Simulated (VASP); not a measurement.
Wanted: the native input for a VASP 6.6.1 run.

```yaml
Task: single point
Functional: PBE
Potentials_or_basis: VASP PAW PBE potentials, release 64 (Ta_pv, O)
Cutoff: 520 eV
k_mesh: 6 × 6 × 6
Occupations: gaussian, width 0.1 eV
Spin: collinear spin, ferromagnetic start
Starting_moments: "[1.0, 0.0] μB"
Dipole_correction: no
Further_INCAR_settings: ALGO = Normal; EDIFF = 1e-06; NBANDS = 20
```

The structure of TaO lies in POSCAR:

```
TaO
1.0
    2.2095262300     -2.3926234300      0.0000000000
    2.2095262300      2.3926234300      0.0000000000
    0.0000000000      0.0000000000      3.2493227100
Ta O
1 1
Direct
    0.5000000000      0.5000000000      0.1359341600
    0.0000000000      0.0000000000      0.3640658400
```

One way to write it, as run:

INCAR

```
ALGO     = Normal         # electronic algorithm
EDIFF    = 1E-6           # SCF threshold, eV
ENCUT    = 520            # plane-wave cutoff, eV
GGA      = PE             # functional
ISIF     = 2              # what is computed and relaxed
ISMEAR   = 0              # smearing method
ISPIN    = 2              # spin polarisation
LASPH    = True           # aspherical terms in the spheres
LCHARG   = False          # write CHGCAR
LMAXMIX  = 4              # l up to which the mixer works
LORBIT   = 11             # projections on sites
LREAL    = False          # projectors in reciprocal space
LWAVE    = False          # write WAVECAR
MAGMOM   = 1 0            # initial moments
NBANDS   = 20             # bands
NELM     = 150            # most SCF steps
PREC     = Accurate       # precision mode
SIGMA    = 0.1            # smearing width, eV
```

KPOINTS

```
k-points
0
Gamma
  6 6 6
```

Potentials or basis: VASP PAW PBE potentials, release 64 (Ta_pv, O).

Launch:

```bash
$ cat potpaw_PBE.64/Ta_pv/POTCAR potpaw_PBE.64/O/POTCAR > POTCAR
$ mpirun -np 1 vasp_std > vasp.out
```

Results of the run:

| Property | Result |
| --- | --- |
| Pressure | -33.2 GPa |
| Largest force | 2.460 eV/Å |
| Net moment | 0.24 μB per cell |
| Site moments | Ta +0.14; O +0.02 μB |
| Valence electrons inside the program's atomic spheres | Ta 8.43; O 4.85 |

Caveat: forces of over 1 eV/Å act on the atoms, so gaps and moduli don't describe the material at rest.

It took 29 s on 1 thread of AMD EPYC 9R45 96-Core Processor (Zen 5) (shared host), peak memory 0.15 GiB.
